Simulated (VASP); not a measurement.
# Au (P3_121) in VASP: further runs

Runs on Au. Level: PBEsol. Tasks: relaxation of cell and atoms, single point.

Everything below comes from runs of VASP 6.6.1. Logs are shortened: lines on timing, memory, paths and dates and some standing lists are left out, and cuts for length are marked.

## Step 1: The cell of the first run

It takes space group P3_121 (No. 152, trigonal). The conventional cell has a = 3.838 Å, b = 3.838 Å, c = 4.354 Å, α = 90.00°, β = 90.00°, γ = 120.00°. Within 2.8 Å of Au (site symmetry 2) lie 2 Au at 2.09 Å.

## Step 2: Relaxation of cell and atoms, PBEsol

Input file INCAR:

```
PREC = Accurate
ENCUT = 500
EDIFF = 1E-7
ISMEAR = 0
SIGMA = 0.1
LREAL = F
LASPH = T
NELM = 120
ALGO = Normal
ISIF = 3
LWAVE = F
LCHARG = F
GGA = PS
IBRION = 2
NSW = 90
EDIFFG = -0.04
GGA_COMPAT = F
NELMIN = 4
```

Input file KPOINTS:

```
Automatic mesh
0
Gamma
  6 6 4
```

Input file POSCAR:

```
Au
1.0
    3.8375023409      0.0000000000      0.0000000000
   -1.9187511705      3.3233745143      0.0000000000
    0.0000000000      0.0000000000      4.3537748656
Au
3
Direct
    0.2254000000      0.0000000000      0.3333333333
    0.0000000000      0.2254000000      0.6666666667
    0.7746000000      0.7746000000      0.0000000000
```

Potentials or basis: VASP PAW PBE potentials, release 64 (Au).

Launch:

```console
$ cat potpaw_PBE.64/Au/POTCAR > POTCAR
$ mpirun -np 1 vasp_std > vasp.out
```

OUTCAR:

```text
PREC = Accurate
   ENCUT = 500
   EDIFF = 1E-7
   ISMEAR = 0
   LREAL = F
   LASPH = T
   NELM = 120
   ISIF = 3
   GGA = PS
   IBRION = 2
   NSW = 90
   EDIFFG = -0.04
   NELMIN = 4

 ion  position               nearest neighbor table
   1  0.225  0.000  0.333-   3 2.09   2 2.09   3 3.02   3 3.02   2 3.02   2 3.02   2 3.27   3 3.27

   2  0.000  0.225  0.667-   3 2.09   1 2.09   3 3.02   3 3.02   1 3.02   1 3.02   1 3.27   3 3.27

   3  0.775  0.775  0.000-   1 2.09   2 2.09   2 3.02   1 3.02   1 3.02   2 3.02   1 3.27   2 3.27

  LATTYP: Found a hexagonal cell.
 ALAT       =     3.8375023409
 C/A-ratio  =     1.1345334749

  Lattice vectors:

 A1 = (   3.8375023409,   0.0000000000,   0.0000000000)
 A2 = (  -1.9187511705,   3.3233745143,   0.0000000000)
 A3 = (   0.0000000000,   0.0000000000,   4.3537748656)

Analysis of symmetry for initial positions (statically):
=====================================================================
 Subroutine PRICEL returns:
 Original cell was already a primitive cell.

 Routine SETGRP: Setting up the symmetry group for a
 hexagonal supercell.

 Subroutine GETGRP returns: Found  6 space group operations
 (whereof  2 operations were pure point group operations)
 out of a pool of 24 trial point group operations.

The static configuration has the point symmetry C_2 .
 The point group associated with its full space group is D_3 .

Analysis of symmetry for dynamics (positions and initial velocities):
=====================================================================
 Subroutine PRICEL returns:
 Original cell was already a primitive cell.

 Routine SETGRP: Setting up the symmetry group for a
 hexagonal supercell.

 Subroutine GETGRP returns: Found  6 space group operations
 (whereof  2 operations were pure point group operations)
 out of a pool of 24 trial point group operations.

The dynamic configuration has the point symmetry C_2 .
 The point group associated with its full space group is D_3 .

 Subroutine INISYM returns: Found  6 space group operations
 (whereof  2 operations are pure point group operations),
 and found     1 'primitive' translations

----------------------------------------------------------------------------------------

                                     Primitive cell

  volume of cell :      55.5257

  direct lattice vectors                    reciprocal lattice vectors
     3.837502341  0.000000000  0.000000000     0.260586160  0.150449490  0.000000000
    -1.918751170  3.323374514  0.000000000     0.000000000  0.300898980  0.000000000
     0.000000000  0.000000000  4.353774866     0.000000000  0.000000000  0.229685740

  length of vectors
     3.837502341  3.837502341  4.353774866     0.300898980  0.300898980  0.229685740

  position of ions in fractional coordinates (direct lattice)
     0.225400000  0.000000000  0.333333333
     0.000000000  0.225400000  0.666666667
     0.774600000  0.774600000  0.000000000

  ion indices of the primitive-cell ions
   primitive index   ion index
                 1           1
                 2           2
                 3           3

----------------------------------------------------------------------------------------

 KPOINTS: Automatic mesh

Automatic generation of k-mesh.
 Grid dimensions read from file:
 generate k-points for:    6    6    4

 Generating k-lattice:

  Cartesian coordinates                     Fractional coordinates (reciprocal lattice)
     0.043431027  0.025074915  0.000000000     0.166666667  0.000000000  0.000000000
     0.000000000  0.050149830  0.000000000     0.000000000  0.166666667  0.000000000
     0.000000000  0.000000000  0.057421435     0.000000000  0.000000000  0.250000000

  Length of vectors
     0.050149830  0.050149830  0.057421435

  Shift w.r.t. Gamma in fractional coordinates (k-lattice)
     0.000000000  0.000000000  0.000000000

 Subroutine IBZKPT returns following result:
 ===========================================

 Found     24 irreducible k-points:

 Following reciprocal coordinates:
            Coordinates               Weight
  0.000000  0.000000  0.000000      1.000000
  0.166667 -0.000000  0.000000      6.000000
  0.333333  0.000000  0.000000      6.000000
  0.500000  0.000000  0.000000      3.000000
  0.166667  0.166667  0.000000      6.000000
  0.333333  0.166667  0.000000     12.000000
[... 16 lines left out ...]
  0.333333  0.166667  0.500000     12.000000
  0.333333  0.333333  0.500000      2.000000
   k-points           NKPTS =     24   k-points in BZ     NKDIM =     24   number of bands    NBANDS=     20
   number of dos      NEDOS =    301   number of ions     NIONS =      3
   total plane-waves  NPLWV =  25088
   dimension x,y,z NGX =    28 NGY =   28 NGZ =   32
   dimension x,y,z NGXF=    56 NGYF=   56 NGZF=   64
   ions per type =               3
   NGX,Y,Z   is equivalent  to a cutoff of  12.13, 12.13, 12.22 a.u.
   NGXF,Y,Z  is equivalent  to a cutoff of  24.26, 24.26, 24.44 a.u.
 SYSTEM =  unknown system
   PREC   = accura    normal or accurate (medium, high low for compatibility)
   ISTART =      0    job   : 0-new  1-cont  2-samecut
   ICHARG =      2    charge: 1-file 2-atom 10-const
   ISPIN  =      1    spin polarized calculation?
   LNONCOLLINEAR =      F non collinear calculations
   LSORBIT =      F    spin-orbit coupling
   LASPH  =      T    aspherical Exc in radial PAW
   ENCUT  =  500.0 eV  36.75 Ry    6.06 a.u.   7.00  7.00  7.94*2*pi/ulx,y,z
   NELM   =    120;   NELMIN=  4; NELMDL= -5     # of ELM steps
   EDIFF  = 0.1E-06   stopping-criterion for ELM
   LREAL  =      F    real-space projection
   EDIFFG = -.4E-01   stopping-criterion for IOM
   NSW    =     90    number of steps for IOM
   IBRION =      2    ionic relax: 0-MD 1-quasi-New 2-CG
   NFREE  =      1    steps in history (QN), initial steepest desc. (CG)
   ISIF   =      3    stress and relaxation
   ISYM   =      2    0-nonsym 1-usesym 2-fastsym
   POTIM  = 0.5000    time-step for ionic-motion
   TEBEG  =    0.0;   TEEND  =   0.0 temperature during run
   PSTRESS=    0.0 pullay stress
   NELECT =      33.0000    total number of electrons
   NUPDOWN=      -1.0000    fix difference up-down
   EMIN   =  10.00;   EMAX   =-10.00  energy-range for DOS
   EFERMI =   0.00;   METHOD = LEGACY
   ISMEAR =     0;   SIGMA  =   0.10  broadening in eV -4-tet -1-fermi 0-gaus
   EFERMI_NEDOS =   21; number of points for ismear=-14 and -15
   IALGO  =     38    algorithm
   IMIX   =      4    mixing-type and parameters
     AMIX     =   0.40;   BMIX     =  1.00
     AMIX_MAG =   1.60;   BMIX_MAG =  1.00
  volume/ion in A,a.u.               =      18.51       124.90
  Fermi-wavevector in a.u.,A,eV,Ry     =   1.376411  2.601040 25.776341  1.894508
  Thomas-Fermi vector in A             =   2.501658
   LORBIT       =      0    0 simple, 1 ext, 2 COOP (PROOUT), +10 PAW based schemes
   GGA     = PS    functional components
   LHFCALC =     F    Hartree Fock is set to
   AEXX    =    0.0000 exact exchange contribution
   IVDW    =     0    specifies the selected vdW correction
   LEPSILON=     F    determine dielectric tensor
   LRPA    =     F    only Hartree local field effects (RPA)
 conjugate gradient relaxation of ions
 non-spin polarized calculation
 Gauss-broadening in eV      SIGMA  =   0.10
  energy-cutoff  :      500.00
  volume of cell :       55.53
 maximum number of plane-waves:      1426
   NGX = 13   NGY = 13   NGZ = 15

--------------------------------------- Ionic step        1  -------------------------------------------

 number of electron      33.0000000 magnetization

 Free energy of the ion-electron system (eV)
  ---------------------------------------------------
  ext. energy  EPLUGINS =         0.00000000
  ---------------------------------------------------
  free energy    TOTEN  =        -1.90436744 eV

  energy without entropy =       -1.89460242  energy(sigma->0) =       -1.89948493

------------------------ aborting loop because EDIFF is reached ----------------------------------------

  FORCE on cell =-STRESS in cart. coord.  units (eV):
  Direction    XX          YY          ZZ          XY          YZ          ZX
  --------------------------------------------------------------------------------------
  -------------------------------------------------------------------------------------
  Total       22.1106952     22.1106952     45.1174407     -0.0000000     -0.0000000     -0.0000000
  in kB      637.9976425    637.9976425   1301.8505552     -0.0000000     -0.0000000     -0.0000000
  external PRESSURE =     859.2819467 kB  Pullay stress =       0.0000000 kB
[... 92 lines left out ...]
  FREE ENERGIE OF THE ION-ELECTRON SYSTEM (eV)
  ---------------------------------------------------
  free  energy   TOTEN  =        -4.1641957678 eV

  energy  without entropy=       -4.1504072074  energy(sigma->0) =       -4.15730149

 E-fermi :  -0.8299     XC(G=0):  -7.5508

 val. band max:       -0.8304347779   @ k =   0.3333   0.0000   0.2500
 cond. band min:      -0.7814629837   @ k =   0.3333   0.3333   0.5000
 fundamental gap:      0.0489717942
 Fermi energy:        -0.8298917297

 k-point     1 :       0.0000    0.0000    0.0000
  band No.  band energies     occupation
      1      -3.9993      2.00000
      2      -3.1289      2.00000
      3      -3.1289      2.00000
      4      -2.8996      2.00000
      5      -2.8996      2.00000
      6      -2.7524      2.00000
[... 541 lines left out ...]
     19       1.9370      0.00000
     20       2.4608      0.00000

 E-fermi :   2.0230     XC(G=0):  -9.5885

 val. band max:        2.0228537248   @ k =   0.3333   0.1667   0.5000
 cond. band min:       2.0269284631   @ k =   0.1667   0.1667   0.2500
 fundamental gap:      0.0040747383
 Fermi energy:         2.0230405448

 k-point     1 :       0.0000    0.0000    0.0000
  band No.  band energies     occupation
      1      -3.1329      2.00000
      2      -1.5824      2.00000
      3      -1.5824      2.00000
      4      -0.9386      2.00000
      5      -0.9386      2.00000
      6      -0.6563      2.00000
[... 541 lines left out ...]
     19       4.2979      0.00000
     20       4.4270      0.00000

 E-fermi :   4.2524     XC(G=0): -10.8190

 val. band max:        4.2448013411   @ k =   0.3333   0.3333   0.2500
 cond. band min:       4.2788407328   @ k =   0.3333   0.1667   0.2500
 fundamental gap:      0.0340393916
 Fermi energy:         4.2523641532

 k-point     1 :       0.0000    0.0000    0.0000
  band No.  band energies     occupation
      1      -2.3704      2.00000
      2      -0.4162      2.00000
      3      -0.4162      2.00000
      4       0.4450      2.00000
      5       0.4450      2.00000
      6       0.8365      2.00000
[... 541 lines left out ...]
     19       6.4137      0.00000
     20       6.4137      0.00000

[... ionic steps 4 to 13 ...]

--------------------------------------- Ionic step       14  -------------------------------------------

 number of electron      33.0000000 magnetization

------------------------ aborting loop because EDIFF is reached ----------------------------------------
[... 69 lines left out ...]
--------------------------------------- Ionic step       16  -------------------------------------------

 number of electron      33.0000000 magnetization

 Free energy of the ion-electron system (eV)
  ---------------------------------------------------
  ext. energy  EPLUGINS =         0.00000000
  ---------------------------------------------------
  free energy    TOTEN  =       -10.89880185 eV

  energy without entropy =      -10.88636392  energy(sigma->0) =      -10.89258289

 E-fermi :   6.7575     XC(G=0): -11.9799

 val. band max:        6.7485302693   @ k =   0.5000   0.0000   0.0000
 cond. band min:       6.7758369299   @ k =   0.3333   0.1667   0.2500
 fundamental gap:      0.0273066607
 Fermi energy:         6.7575470340

 k-point     1 :       0.0000    0.0000    0.0000
  band No.  band energies     occupation
      1      -1.4200      2.00000
      2       0.8584      2.00000
      3       0.8584      2.00000
      4       1.9895      2.00000
      5       1.9895      2.00000
      6       2.5709      2.00000
[... 571 lines left out ...]
  FREE ENERGIE OF THE ION-ELECTRON SYSTEM (eV)
  ---------------------------------------------------
  free  energy   TOTEN  =       -10.8988018506 eV

  energy  without entropy=      -10.8863639199  energy(sigma->0) =      -10.89258289

 reached required accuracy - stopping structural energy minimisation
```

Run time: 7.5 min. Hardware: 1 thread of Intel Xeon 8481C, shared host; peak memory 0.18 GiB.

Results:

```
Free energy                           : -10.8988 eV
Relaxed volume                        : 19.49 Å³/atom
Relaxed cell                          : a = 3.836 Å, b = 3.836 Å, c = 4.588 Å, α = 90.00°, β = 90.00°, γ = 120.00°
Space group after relaxing (to 0.1 Å) : Pm-3m (No. 221)
Energy gained by relaxing             : 2998.1 meV/atom
Ionic steps                           : 16
Pressure after relaxing               : 0.0 GPa
Largest force after relaxing          : 0.014 eV/Å
Band gap on the k mesh                : zero (an odd number of electrons rules out a gap without spin polarisation)
```

Forces on the atoms (eV/Å):
```
Au   0.014  0.000  0.000
Au  -0.007  0.012  0.000
Au  -0.007 -0.012  0.000
```

Stress tensor (GPa, compression positive):
```
 0.15  0.00  0.00
 0.00  0.15  0.00
 0.00  0.00 -0.25
```

Step by step:
```
step  energy change (eV)  largest force (eV/Å)  pressure (GPa)  volume (Å³)
   1              0.0000               19.4180           85.93        55.53
   2             -0.8379                0.1526           -9.81       176.06
   3             -2.2598                0.3050           -8.51       151.80
   4             -2.9375                0.3800           -8.95       138.61
   5             -6.2381                0.0934          -16.11        91.12
   6             -8.1578                0.3764          -14.08        71.94
   7             -8.3663                2.2643           -2.32        63.40
   8             -8.4299                1.2103           -8.74        66.68
   9             -8.4369                1.4294           -7.40        65.84
  10             -8.4364                1.4913           -7.02        65.62
  11             -8.8501                1.2395            1.09        58.81
  12             -8.8786                1.0336            5.78        56.56
  13             -8.9797                0.2953            1.88        57.72
  14             -8.9865                0.0681            2.37        57.46
  15             -8.9889                0.0742           -1.80        59.35
  16             -8.9944                0.0139            0.02        58.47
```

Final structure:
```xyz
3
Lattice="3.8363 0.0000 0.0000 -1.9181 3.3223 0.0000 0.0000 0.0000 4.5879" Properties=species:S:1:pos:R:3 pbc="T T T"
Au   -0.6405    3.3223    1.5293
Au    3.1974    1.1065    3.0586
Au    1.2793    2.2158    0.0000
```

Caveat: the k points lie up to 0.34 Å⁻¹ apart in the final cell, too coarse for converged energies and pressures of a metal; the PAW data sets were made with another functional, which shifts forces and pressure a little; spin-orbit coupling is left out, which moves the levels of the heavy elements.

## Step 3: Single point, PBEsol

Input file INCAR:

```
PREC     = Accurate       # precision mode
ENCUT    = 500            # plane-wave cutoff, eV
EDIFF    = 1E-6           # SCF threshold, eV
ISMEAR   = 0              # smearing method
SIGMA    = 0.1            # smearing width, eV
LREAL    = False          # projectors in reciprocal space
LASPH    = True           # aspherical terms in the spheres
NELM     = 120            # most SCF steps
ALGO     = Normal         # electronic algorithm
ISIF     = 2              # what is computed and relaxed
LWAVE    = False          # write WAVECAR
LCHARG   = False          # write CHGCAR
GGA      = PS             # functional
NBANDS   = 24             # bands
GGA_COMPAT= False
```

Input file KPOINTS:

```
regular mesh
0
Gamma
  6 6 4
```

POSCAR is that of step 2.

Potentials or basis: VASP PAW PBE potentials, release 64 (Au).

Launch:

```console
$ cat potpaw_PBE.64/Au/POTCAR > POTCAR
$ mpirun -np 1 vasp_std > vasp.out
```

Run time: 13 s. Hardware: 1 thread of Intel Xeon 8481C, shared host; peak memory 0.17 GiB.

The run converged. Its results:

```
Free energy            : -1.9044 eV
Pressure               : 85.9 GPa
Largest force          : 19.418 eV/Å
Band gap on the k mesh : zero (an odd number of electrons rules out a gap without spin polarisation)
```

Forces on the atoms (eV/Å):
```
Au   19.418   0.000   0.000
Au   -9.709  16.816   0.000
Au   -9.709 -16.816   0.000
```

Stress tensor (GPa, compression positive):
```
 63.79   0.00   0.00
  0.00  63.79   0.00
  0.00   0.00 130.18
```

Levels at points of the mesh, in eV from the Fermi level:
```csv
k point,band 14,band 15,band 16,band 17,band 18,band 19,band 20,band 21
"(0.00, 0.00, 0.00)",-1.64,-1.12,-0.68,2.31,2.31,8.44,9.31,9.31
"(0.50, 0.00, 0.00)",-2.30,-2.11,-1.34,-0.56,4.11,4.47,5.68,7.04
"(0.00, 0.00, 0.50)",-2.09,-1.16,-0.13,-0.13,8.59,8.59,8.76,10.51
"(0.50, 0.00, 0.50)",-1.58,-1.57,-1.28,-0.10,0.29,1.52,6.31,7.00
```

Caveat: the k points lie up to 0.36 Å⁻¹ apart, too coarse for converged energies and pressures of a metal; the PAW data sets were made with another functional, which shifts forces and pressure a little; spin-orbit coupling is left out, which moves the levels of the heavy elements.

The gap in the log of VASP goes by the Fermi energy; the results here count the filled bands.